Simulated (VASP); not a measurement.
Set up this calculation in VASP 6.6.1, as the native input.

| Quantity | Value |
| --- | --- |
| Task | single point |
| Functional | r2SCAN |
| Potentials or basis | VASP PAW PBE potentials, release 64 (K_sv, Ta_pv, O) |
| Cutoff | 660 eV |
| k mesh | 4 × 4 × 4 |
| Occupations | gaussian, width 0.01 eV |
| Spin | no spin polarisation |
| Dipole correction | no |
| Further INCAR settings | ALGO = Normal; EDIFF = 1e-06; NBANDS = 27 |

Crystal: KTaO3.

```
K Ta O
1.0
     3.99013    0.00000    0.00000
     0.00000    3.99013    0.00000
     0.00000    0.00000    3.99013
K Ta O
1 1 3
Direct
  0.50000 0.50000 0.50000
  0.00000 0.00000 0.00000
  0.50000 0.00000 0.00000
  0.00000 0.50000 0.00000
  0.00000 0.00000 0.50000
```

These files were run (other wordings do the same):

POSCAR

```
KTaO3
1.0
    3.9901309586      0.0000000000      0.0000000000
    0.0000000000      3.9901309586      0.0000000000
    0.0000000000      0.0000000000      3.9901309586
K Ta O
1 1 3
Direct
    0.5000000000      0.5000000000      0.5000000000
    0.0000000000      0.0000000000      0.0000000000
    0.5000000000      0.0000000000      0.0000000000
    0.0000000000      0.5000000000      0.0000000000
    0.0000000000      0.0000000000      0.5000000000
```

INCAR.step1

```
SYSTEM = KTaO3
ALGO = Normal
EDIFF = 1E-5
ENCUT = 660
GGA = PE
GGA_COMPAT = .False.
ISMEAR = 0
LASPH = .True.
LCHARG = .False.
LREAL = .False.
LWAVE = .True.
NBANDS = 27
NELM = 120
PREC = Accurate
SIGMA = 0.01
```

INCAR.step2

```
SYSTEM = KTaO3
ALGO = Normal
EDIFF = 1E-6
ENCUT = 660
GGA_COMPAT = .False.
ISIF = 2
ISMEAR = 0
ISTART = 1
LASPH = .True.
LCHARG = .True.
LELF = .True.
LMIXTAU = .True.
LREAL = .False.
LVHAR = .True.
LWAVE = .False.
METAGGA = R2SCAN
NBANDS = 27
NELM = 120
PREC = Accurate
SIGMA = 0.01
```

KPOINTS

```
k-points
0
Gamma
  4 4 4
  0 0 0
```

Potentials or basis: VASP PAW PBE potentials, release 64 (K_sv, Ta_pv, O).

The run is started by

```console
$ cat potpaw_PBE.64/K_sv/POTCAR potpaw_PBE.64/Ta_pv/POTCAR potpaw_PBE.64/O/POTCAR > POTCAR
$ cp INCAR.step1 INCAR
$ mpirun -np 1 vasp_std > vasp.out
$ cp INCAR.step2 INCAR
$ mpirun -np 1 vasp_std > vasp.out
```

It gave:

```
Pressure               : 0.7 GPa
Band gap on the k mesh : 2.58 eV (least direct gap 3.24 eV)
```

Caveat: the PAW data sets were made with another functional, which shifts forces and pressure a little; spin-orbit coupling is left out, which moves the levels of the heavy elements.

It took 2.6 min on 1 thread of Intel Xeon 8259CL, with other jobs on the host, peak memory 0.23 GiB.
